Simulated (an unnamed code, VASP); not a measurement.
## One calculation of CaTlPtC6N6, two programs

File INCAR:

```
SYSTEM = CaTlPtC6N6
PREC = Accurate
ENCUT = 520
EDIFF = 1E-6
ISMEAR = 0
SIGMA = 0.1
LREAL = Auto
LASPH = .True.
NELM = 150
ALGO = Normal
ISIF = 2
LWAVE = .False.
LCHARG = .True.
ISPIN = 2
MAGMOM = 0 0 1 0 0 0 0 0 0 0 0 0 0 0 0
LORBIT = 11
LMAXMIX = 4
GGA = PE
LELF = .True.
LVHAR = .True.
NBANDS = 60
```

The input KPOINTS:

```
Automatic mesh
0
Gamma
  4 4 4
  0 0 0
```

POSCAR

```
CaTlPtC6N6
1.0
    0.0000000000      5.2835000000      5.2835000000
    5.2835000000      0.0000000000      5.2835000000
    5.2835000000      5.2835000000      0.0000000000
Ca Tl Pt C N
1 1 1 6 6
Direct
    0.0000000000      0.0000000000      0.0000000000
    0.7500000000      0.7500000000      0.7500000000
    0.5000000000      0.5000000000      0.5000000000
    0.8007002900      0.1992997100      0.1992997100
    0.1992997100      0.1992997100      0.8007002900
    0.8007002900      0.1992997100      0.8007002900
    0.1992997100      0.8007002900      0.8007002900
    0.8007002900      0.8007002900      0.1992997100
    0.1992997100      0.8007002900      0.1992997100
    0.6899782300      0.3100217700      0.3100217700
    0.3100217700      0.3100217700      0.6899782300
    0.6899782300      0.3100217700      0.6899782300
    0.3100217700      0.6899782300      0.6899782300
    0.6899782300      0.6899782300      0.3100217700
    0.3100217700      0.6899782300      0.3100217700
```

Input for the unnamed code:

```yaml
crystal:
  lattice:
    - [0.0, 5.2835, 5.2835]
    - [5.2835, 0.0, 5.2835]
    - [5.2835, 5.2835, 0.0]
  atoms:
    - { symbol: Ca, position: [0.0, 0.0, 0.0] }
    - { symbol: Tl, position: [0.75, 0.75, 0.75] }
    - { symbol: Pt, position: [0.5, 0.5, 0.5], spin: 1.0 }
    - { symbol: C, position: [0.80070029, 0.19929971, 0.19929971] }
    - { symbol: C, position: [0.19929971, 0.19929971, 0.80070029] }
    - { symbol: C, position: [0.80070029, 0.19929971, 0.80070029] }
    - { symbol: C, position: [0.19929971, 0.80070029, 0.80070029] }
    - { symbol: C, position: [0.80070029, 0.80070029, 0.19929971] }
    - { symbol: C, position: [0.19929971, 0.80070029, 0.19929971] }
    - { symbol: "N", position: [0.68997823, 0.31002177, 0.31002177] }
    - { symbol: "N", position: [0.31002177, 0.31002177, 0.68997823] }
    - { symbol: "N", position: [0.68997823, 0.31002177, 0.68997823] }
    - { symbol: "N", position: [0.31002177, 0.68997823, 0.68997823] }
    - { symbol: "N", position: [0.68997823, 0.68997823, 0.31002177] }
    - { symbol: "N", position: [0.31002177, 0.68997823, 0.31002177] }
basis:
  ecutwfc: 420
kpoints:
  mp_grid: { grid: [4, 4, 4] }
hamiltonian:
  xc: pbe
scf:
  occupations: { method: gaussian, width: 0.1 }
  lower_state_search: "off"
output:
  forces: true
  stress: true
  eigenvalues: true
  populations: true
magnetization:
  spin_polarized: true
```

Alike in both runs: task single point; functional PBE; k mesh 4 × 4 × 4; occupations gaussian, width 0.1 eV; collinear spin.

```csv
,VASP,unnamed code
version,VASP 6.6.1,unnamed code
potentials or method,"VASP PAW PBE potentials, release 64 (Ca_sv, Tl_d, Pt, C, N)","scalar-relativistic, plane waves, PAW"
plane-wave cutoff (eV),520,420
valence electrons in the cell,87,95
```

The unnamed code gave:

- gap on the k mesh at the Fermi level (eV): none
- pressure (GPa): 14.3
- rms of the force components (eV/Å): 1.542
- net moment per atom (μB): 0.07
- size of the moment on the site where the two differ most (μB): 0.49

**Question.** Estimate VASP's values.

**Answer.** gap on the k mesh at the Fermi level (eV): none; pressure (GPa): 14.7; rms of the force components (eV/Å): 1.403; net moment per atom (μB): 0.07; size of the moment on the site where the two differ most (μB): 0.55.

Site moments also hang on the region over which each program counts them. Atom by atom the forces differ by 0.182 eV/Å (rms over components). A gap of «none» marks a metal or a gap that the smearing closes. VASP's potentials hold 87 valence electrons a cell and the unnamed code's 95, so a difference there can come from the potentials and not from the codes.

Neither program's run includes spin-orbit coupling. Noted on VASP's run: the standard files for N, O and F lose accuracy on very short bonds.

Run times:

- unnamed code: 66 s of wall time on 1 thread of an Intel Xeon at 2.5 GHz (Skylake/Cascade Lake), started by `dft run input.yaml --threads 1 --pin off --max-ram 2560MiB --backend cpu --events-out ev --progress --plain --runs-dir out`.

Each run was timed once on a host shared with other jobs, which can slow it. A run may also have computed things that aren't shown. The unnamed code was a development build. These times show the scale of the cost.
